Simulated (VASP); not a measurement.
# SiNi (Pnma) in VASP: settings compared, part 2 of 2

VASP 6.6.1. Earlier steps stand in the parts before.

### Step 3. Single point, PBEsol

Contents of INCAR:

```
PREC = Accurate ; ENCUT = 600
EDIFF = 1E-6 ; ISMEAR = 1
SIGMA = 0.1 ; LREAL = False
LASPH = True ; NELM = 120
ALGO = Normal ; ISIF = 2
LWAVE = False ; LCHARG = True
GGA = PS ; LELF = True
LVHAR = True ; NBANDS = 70
GGA_COMPAT = False
```

Contents of KPOINTS:

```
Automatic mesh
0
Gamma
  4 4 4
```

Contents of POSCAR:

```
SiNi
1.0
    0.0000000000      3.3970617449      5.5985038578
    5.1384089436      0.0000000000      5.5985038578
    5.1384089436      3.3970617449      0.0000000000
Si Ni
8 8
Direct
    0.2574661397      0.3283717863      0.4925338603
    0.7574661397      0.8283717863      0.9925338603
    0.2425338603      0.1716282137      0.0074661397
    0.7425338603      0.6716282137      0.5074661397
    0.1716282137      0.7425338603      0.5783717863
    0.6716282137      0.2425338603      0.0783717863
    0.3283717863      0.7574661397      0.9216282137
    0.8283717863      0.2574661397      0.4216282137
    0.2150833354      0.4734900666      0.0349166646
    0.7150833354      0.9734900666      0.5349166646
    0.2849166646      0.0265099334      0.4650833354
    0.7849166646      0.5265099334      0.9650833354
    0.0265099334      0.7849166646      0.2234900666
    0.5265099334      0.2849166646      0.7234900666
    0.4734900666      0.7150833354      0.2765099334
    0.9734900666      0.2150833354      0.7765099334
```

Potentials or basis: VASP PAW PBE potentials, release 64 (Si, Ni).

The run is started by

```console
$ cat potpaw_PBE.64/Si/POTCAR potpaw_PBE.64/Ni/POTCAR > POTCAR
$ mpirun -np 1 vasp_std > vasp.out
```

OUTCAR:

```text
PREC = Accurate
   ENCUT = 600
   EDIFF = 1E-6
   ISMEAR = 1
   LREAL = False
   LASPH = True
   NELM = 120
   ISIF = 2
   GGA = PS

 ion  position               nearest neighbor table
   1  0.257  0.328  0.493-  11 2.29  13 2.33  14 2.33  16 2.39   9 2.41  10 2.41   3 2.68   4 2.68

   2  0.757  0.828  0.993-  12 2.29  13 2.33  14 2.33  15 2.39   9 2.41  10 2.41   3 2.68   4 2.68

   3  0.243  0.172  0.007-   9 2.29  15 2.33  16 2.33  14 2.39  12 2.41  11 2.41   1 2.68   2 2.68
[... 13 lines left out ...]
  10  0.715  0.973  0.535-   4 2.29   5 2.33   6 2.33   8 2.39   2 2.41   1 2.41  13 2.66  14 2.66
                            11 2.71  12 2.71
  11  0.285  0.027  0.465-   1 2.29   7 2.33   8 2.33   5 2.39   4 2.41   3 2.41  15 2.66  16 2.66
                             9 2.71  10 2.71
  12  0.785  0.527  0.965-   2 2.29   7 2.33   8 2.33   6 2.39   4 2.41   3 2.41  15 2.66  16 2.66
                             9 2.71  10 2.71
  13  0.027  0.785  0.223-   7 2.29   1 2.33   2 2.33   4 2.39   5 2.41   6 2.41   9 2.66  10 2.66
                            15 2.71  16 2.71
  14  0.527  0.285  0.723-   8 2.29   1 2.33   2 2.33   3 2.39   5 2.41   6 2.41   9 2.66  10 2.66
                            15 2.71  16 2.71
  15  0.473  0.715  0.277-   5 2.29   3 2.33   4 2.33   2 2.39   7 2.41   8 2.41  11 2.66  12 2.66
                            13 2.71  14 2.71
  16  0.973  0.215  0.777-   6 2.29   3 2.33   4 2.33   1 2.39   7 2.41   8 2.41  11 2.66  12 2.66
                            13 2.71  14 2.71

  LATTYP: Found a face centered orthorhombic cell.
 ALAT       =     6.7941234898
 B/A-ratio  =     1.5126039294
 C/A-ratio  =     1.6480430084

  Lattice vectors:

 A1 = (   5.1384089436,   0.0000000000,  -5.5985038578)
 A2 = (   0.0000000000,   3.3970617449,  -5.5985038578)
 A3 = (   5.1384089436,   3.3970617449,   0.0000000000)

Analysis of symmetry for initial positions (statically):
=====================================================================
 Subroutine PRICEL returns following result:

  LATTYP: Found a simple orthorhombic cell.
 ALAT       =     3.3970617449
 B/A-ratio  =     1.5126039294
 C/A-ratio  =     1.6480430084

  Lattice vectors:

 A1 = (  -0.0000000000,  -3.3970617449,  -0.0000000000)
 A2 = (   5.1384089436,   0.0000000000,  -0.0000000000)
 A3 = (   0.0000000000,   0.0000000000,   5.5985038578)

   2 primitive cells build up your supercell.

 Routine SETGRP: Setting up the symmetry group for a
 face centered orthorhombic supercell.

 Subroutine GETGRP returns: Found  8 space group operations
 (whereof  2 operations were pure point group operations)
 out of a pool of  8 trial point group operations.

The static configuration has the point symmetry S_2 .
 The point group associated with its full space group is D_2h.

Analysis of symmetry for dynamics (positions and initial velocities):
=====================================================================
 Subroutine PRICEL returns following result:

  LATTYP: Found a simple orthorhombic cell.
 ALAT       =     3.3970617449
 B/A-ratio  =     1.5126039294
 C/A-ratio  =     1.6480430084

  Lattice vectors:

 A1 = (  -0.0000000000,  -3.3970617449,  -0.0000000000)
[... 83 lines left out ...]
  0.250000 -0.000000  0.000000      8.000000
  0.500000 -0.000000  0.000000      4.000000
  0.250000  0.250000  0.000000      2.000000
  0.500000  0.250000 -0.000000      8.000000
 -0.250000  0.250000  0.000000      4.000000
[... 10 lines left out ...]
 -0.250000  0.250000  0.500000      2.000000
  0.000000  0.500000  0.500000      1.000000
   k-points           NKPTS =     18   k-points in BZ     NKDIM =     18   number of bands    NBANDS=     70
   number of dos      NEDOS =    301   number of ions     NIONS =     16
   total plane-waves  NPLWV = 172800
   dimension x,y,z NGX =    54 NGY =   64 NGZ =   50
   dimension x,y,z NGXF=   108 NGYF=  128 NGZF=  100
   ions per type =               8   8
   NGX,Y,Z   is equivalent  to a cutoff of  13.71, 14.00, 13.49 a.u.
   NGXF,Y,Z  is equivalent  to a cutoff of  27.42, 28.00, 26.99 a.u.
 SYSTEM =  unknown system
   PREC   = accura    normal or accurate (medium, high low for compatibility)
   ISTART =      0    job   : 0-new  1-cont  2-samecut
   ICHARG =      2    charge: 1-file 2-atom 10-const
   ISPIN  =      1    spin polarized calculation?
   LNONCOLLINEAR =      F non collinear calculations
   LSORBIT =      F    spin-orbit coupling
   LASPH  =      T    aspherical Exc in radial PAW
   ENCUT  =  600.0 eV  44.10 Ry    6.64 a.u.  13.08 15.18 12.30*2*pi/ulx,y,z
   NELM   =    120;   NELMIN=  2; NELMDL= -5     # of ELM steps
   EDIFF  = 0.1E-05   stopping-criterion for ELM
   LREAL  =      F    real-space projection
   EDIFFG = 0.1E-04   stopping-criterion for IOM
   NSW    =      0    number of steps for IOM
   IBRION =     -1    ionic relax: 0-MD 1-quasi-New 2-CG
   NFREE  =      0    steps in history (QN), initial steepest desc. (CG)
   ISIF   =      2    stress and relaxation
   ISYM   =      2    0-nonsym 1-usesym 2-fastsym
   POTIM  = 0.5000    time-step for ionic-motion
   TEBEG  =    0.0;   TEEND  =   0.0 temperature during run
   PSTRESS=    0.0 pullay stress
   NELECT =     112.0000    total number of electrons
   NUPDOWN=      -1.0000    fix difference up-down
   EMIN   =  10.00;   EMAX   =-10.00  energy-range for DOS
   EFERMI =   0.00;   METHOD = LEGACY
   ISMEAR =     1;   SIGMA  =   0.10  broadening in eV -4-tet -1-fermi 0-gaus
   EFERMI_NEDOS =   21; number of points for ismear=-14 and -15
   IALGO  =     38    algorithm
   IMIX   =      4    mixing-type and parameters
     AMIX     =   0.40;   BMIX     =  1.00
     AMIX_MAG =   1.60;   BMIX_MAG =  1.00
  volume/ion in A,a.u.               =      12.22        82.43
  Fermi-wavevector in a.u.,A,eV,Ry     =   1.359783  2.569617 25.157291  1.849009
  Thomas-Fermi vector in A             =   2.486501
   LORBIT       =      0    0 simple, 1 ext, 2 COOP (PROOUT), +10 PAW based schemes
   GGA     = PS    functional components
   LHFCALC =     F    Hartree Fock is set to
   AEXX    =    0.0000 exact exchange contribution
   IVDW    =     0    specifies the selected vdW correction
   LEPSILON=     F    determine dielectric tensor
   LRPA    =     F    only Hartree local field effects (RPA)
 non-spin polarized calculation
 Methfessel and Paxton  Order N= 1 SIGMA  =   0.10
  energy-cutoff  :      600.00
  volume of cell :      195.45
 maximum number of plane-waves:      6554
 NGX is ok and might be reduce to    54

 number of electron     111.9999998 magnetization

 Free energy of the ion-electron system (eV)
  ---------------------------------------------------
  ext. energy  EPLUGINS =         0.00000000
  ---------------------------------------------------
  free energy    TOTEN  =      -104.40089938 eV

  energy without entropy =     -104.39928599  energy(sigma->0) =     -104.40036159

 E-fermi :  10.2292     XC(G=0): -12.2845

 val. band max:       10.2283059608   @ k =   0.5000  -0.2500   0.2500
 cond. band min:      10.2980068060   @ k =  -0.2500   0.0000   0.2500
 fundamental gap:      0.0697008452
 Fermi energy:        10.2292368365

 k-point     1 :       0.0000    0.0000    0.0000
  band No.  band energies     occupation
      1      -2.7224      2.00000
      2       0.6814      2.00000
      3       1.6282      2.00000
      4       1.6282      2.00000
      5       1.6282      2.00000
      6       1.6282      2.00000
[... 1267 lines left out ...]
     67      14.4226      0.00000
     68      14.4226      0.00000
 [bands above 68 left out]

------------------------ aborting loop because EDIFF is reached ----------------------------------------

  FORCE on cell =-STRESS in cart. coord.  units (eV):
  Direction    XX          YY          ZZ          XY          YZ          ZX
  --------------------------------------------------------------------------------------
  -------------------------------------------------------------------------------------
  Total       -6.8572357     -7.5145981     -7.0414504      0.0000000      0.0000000      0.0000000
  in kB      -56.2115518    -61.6002189    -57.7216347      0.0000000      0.0000000      0.0000000
  external PRESSURE =     -58.5111352 kB  Pullay stress =       0.0000000 kB

 VOLUME and BASIS-vectors are now :
 -----------------------------------------------------------------------------
  energy-cutoff  :      600.00
  volume of cell :      195.45
      direct lattice vectors                 reciprocal lattice vectors
     0.000000000  3.397061745  5.598503858    -0.097306385  0.147186021  0.089309575
     5.138408944  0.000000000  5.598503858     0.097306385 -0.147186021  0.089309575
     5.138408944  3.397061745  0.000000000     0.097306385  0.147186021 -0.089309575

 POSITION                                       TOTAL-FORCE (eV/Angst)
 -----------------------------------------------------------------------------------
      4.21815      2.54780      3.27982        -0.056675      0.000000      0.017004
      9.35656      5.94486      8.87832        -0.056675      0.000000      0.017004
      0.92026      0.84927      2.31869         0.056675      0.000000     -0.017004
      6.05867      4.24633      7.91719         0.056675      0.000000     -0.017004
      6.78735      2.54780      5.11794        -0.056675      0.000000     -0.017004
      1.64894      2.54780      5.11794        -0.056675      0.000000     -0.017004
[... 8 lines left out ...]
      5.09521      2.54780      6.65423         0.002927      0.000000      0.008001
      5.09521      5.94486      6.65423         0.002927      0.000000      0.008001
 -----------------------------------------------------------------------------------
    total drift:                                0.000000      0.000000      0.000000

  FREE ENERGIE OF THE ION-ELECTRON SYSTEM (eV)
  ---------------------------------------------------
  free  energy   TOTEN  =      -104.4008993842 eV

  energy  without entropy=     -104.3992859888  energy(sigma->0) =     -104.40036159
```

It took 9.6 min on 1 thread of Oxide Virtual Turin-like, shared host; peak memory 0.5 GiB.

What came out:

```
Free energy            : -104.4009 eV
Pressure               : -5.9 GPa
Largest force          : 0.059 eV/Å
Band gap on the k mesh : zero (bands 56 and 57 overlap by 0.45 eV)
```

Forces on the atoms (eV/Å):
```
Si  -0.057  0.000  0.017
Si  -0.057  0.000  0.017
Si   0.057  0.000 -0.017
Si   0.057  0.000 -0.017
Si  -0.057  0.000 -0.017
Si  -0.057  0.000 -0.017
Si   0.057  0.000  0.017
Si   0.057  0.000  0.017
Ni  -0.003  0.000  0.008
Ni  -0.003  0.000  0.008
Ni   0.003  0.000 -0.008
Ni   0.003  0.000 -0.008
Ni  -0.003  0.000 -0.008
Ni  -0.003  0.000 -0.008
Ni   0.003  0.000  0.008
Ni   0.003  0.000  0.008
```

Stress tensor (GPa, compression positive):
```
-5.62  0.00  0.00
 0.00 -6.16  0.00
 0.00  0.00 -5.77
```

Caveat: the cell stands under tension; the PAW data sets were made with another functional, which shifts forces and pressure a little. Spin polarisation is off, so any magnetic state and its effect on volume and gap are missing.

The gap in the log of VASP goes by the Fermi energy; the results here count the filled bands.